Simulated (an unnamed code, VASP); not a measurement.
## Two plane-wave programs on CaC2

File INCAR:

```
SYSTEM = CaC2
  PREC = Accurate
  ENCUT = 600
  EDIFF = 1E-6
  ISMEAR = 0
  SIGMA = 0.05
  LREAL = .FALSE.
  LASPH = .TRUE.
  NELM = 120
  ALGO = Normal
  ISIF = 2
  LWAVE = .FALSE.
  LCHARG = .TRUE.
  LELF = .TRUE.
  LVHAR = .TRUE.
  NBANDS = 16
  GGA_COMPAT = .FALSE.
```

KPOINTS

```
regular mesh
0
G
  10 10 10
  0 0 0
```

POSCAR

```
CaC2
1.0
   -1.7849758499      1.7849758499      3.1388106270
    1.7849758499     -1.7849758499      3.1388106270
    1.7849758499      1.7849758499     -3.1388106270
Ca C
1 2
Direct
    0.0000000000      0.0000000000      0.0000000000
    0.5996770466      0.5996770466      0.0000000000
    0.4003229534      0.4003229534      0.0000000000
```

Input for the unnamed code:

```yaml
crystal:
  lattice:
    - [-1.7849758499, 1.7849758499, 3.138810627]
    - [1.7849758499, -1.7849758499, 3.138810627]
    - [1.7849758499, 1.7849758499, -3.138810627]
  atoms:
    - { symbol: Ca, position: [0.0, 0.0, 0.0] }
    - { symbol: C, position: [0.5996770466, 0.5996770466, 0.0] }
    - { symbol: C, position: [0.4003229534, 0.4003229534, 0.0] }
basis:
  ecutwfc: 420
kpoints:
  mp_grid: { grid: [10, 10, 10] }
hamiltonian:
  xc: lda
scf:
  occupations: { method: gaussian, width: 0.05 }
output:
  forces: true
  stress: true
  eigenvalues: true
```

Change from the starting cell: strain -0.050 along x and y, +0.000 along z, atoms carried along.

Alike in both runs: task single point; functional LDA; k mesh 10 × 10 × 10; occupations gaussian, width 0.05 eV; no spin polarisation.

```csv
,VASP,unnamed code
version,VASP 6.6.1,unnamed code
potentials or method,"VASP PAW LDA potentials, release 64 (Ca_sv, C)","scalar-relativistic, plane waves, PAW"
plane-wave cutoff (eV),600,420
valence electrons in the cell,18,18
```

The unnamed code gave:

- gap on the k mesh at the Fermi level (eV): 0.27
- least direct gap on the mesh (eV): 1.63
- pressure (GPa): 7.4
- traceless stress, the component that is largest in VASP (GPa): -6.41
- rms of the force components (eV/Å): 0.078

Task: Estimate VASP's values.

Result: gap on the k mesh at the Fermi level (eV): 0.25; least direct gap on the mesh (eV): 1.61; pressure (GPa): 8.0; traceless stress, the component that is largest in VASP (GPa): -6.18; rms of the force components (eV/Å): 0.035.

LDA's correlation is that of Perdew and Zunger in VASP and of Perdew and Wang (1992) in the unnamed code. Atom by atom the forces differ by 0.043 eV/Å (rms over components).
